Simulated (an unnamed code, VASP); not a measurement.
## GaP in VASP and in the unnamed code

INCAR

```
SYSTEM = GaP
PREC = Accurate
ENCUT = 450
EDIFF = 1E-7
ISMEAR = 0
SIGMA = 0.02
LREAL = .FALSE.
LASPH = .TRUE.
NELM = 120
ALGO = Normal
ISIF = 2
LWAVE = .FALSE.
LCHARG = .FALSE.
GGA = PS
IBRION = 2
NSW = 60
EDIFFG = -0.002
GGA_COMPAT = .FALSE.
NELMIN = 4
```

The input KPOINTS:

```
regular mesh
0
G
  8 8 8
  0 0 0
```

File POSCAR:

```
GaP
1.0
    0.0137877349      2.7328437813      2.7074863623
    2.7328437813      0.0137877349      2.7074863623
    2.7466315162      2.7466315162      0.0000000000
Ga P
1 1
Direct
    0.0007468819      0.0007468819     -0.0007468819
    0.2492531181      0.2492531181      0.2507468819
```

Input for the unnamed code:

```yaml
crystal:
  lattice:
    - [0.0137877349, 2.7328437813, 2.7074863623]
    - [2.7328437813, 0.0137877349, 2.7074863623]
    - [2.7466315162, 2.7466315162, 0.0]
  atoms:
    - { symbol: Ga, position: [0.0007468819, 0.0007468819, -0.0007468819] }
    - { symbol: P, position: [0.2492531181, 0.2492531181, 0.2507468819] }
basis:
  ecutwfc: 600.0
kpoints:
  mp_grid: { grid: [8, 8, 8] }
hamiltonian:
  xc: pbesol
  pseudopotentials: { kind: paw, paw: { folder: soft_1 } }
scf:
  occupations: { method: gaussian, width: 0.02 }
output:
  forces: true
  stress: true
  eigenvalues: true
relax:
  adjacent_minimum: "off"
  f_tol: 0.002
  max_steps: 40
```

Change from the starting cell: strained cell.

Alike in both runs: task relaxation of the atoms; functional PBEsol; k mesh 8 × 8 × 8; occupations gaussian, width 0.02 eV; no spin polarisation.

|  | VASP | unnamed code |
| --- | --- | --- |
| version | VASP 6.6.1 | unnamed code |
| potentials or method | VASP PAW PBE potentials, release 64 (Ga_d, P), cutoff 450 eV | scalar-relativistic, plane waves, PAW |
| valence electrons in the cell | 18 | 18 |

```csv
,VASP,unnamed code,unnamed code less VASP
"gap on the k mesh at the Fermi level, each at its own relaxed structure (eV)",1.41,1.40,-0.003
```

VASP's potentials were made for PBE, not for PBEsol, and the unnamed code warns of the same on its side. The unnamed code's warnings: stress scf threshold loose.

Run times:

- unnamed code: 6.4 s of wall time on 3 threads of an Intel Xeon at 2.3 GHz, started by `dft run input.yaml --threads 3 --pin off --max-ram 6144MiB --backend cpu --events-out ev --progress --plain --runs-dir out`.

Each run was timed once on a host shared with other jobs, which can slow it. The unnamed code's time covers its whole relaxation, of 2 steps. The unnamed code was a development build. These times show the scale of the cost.
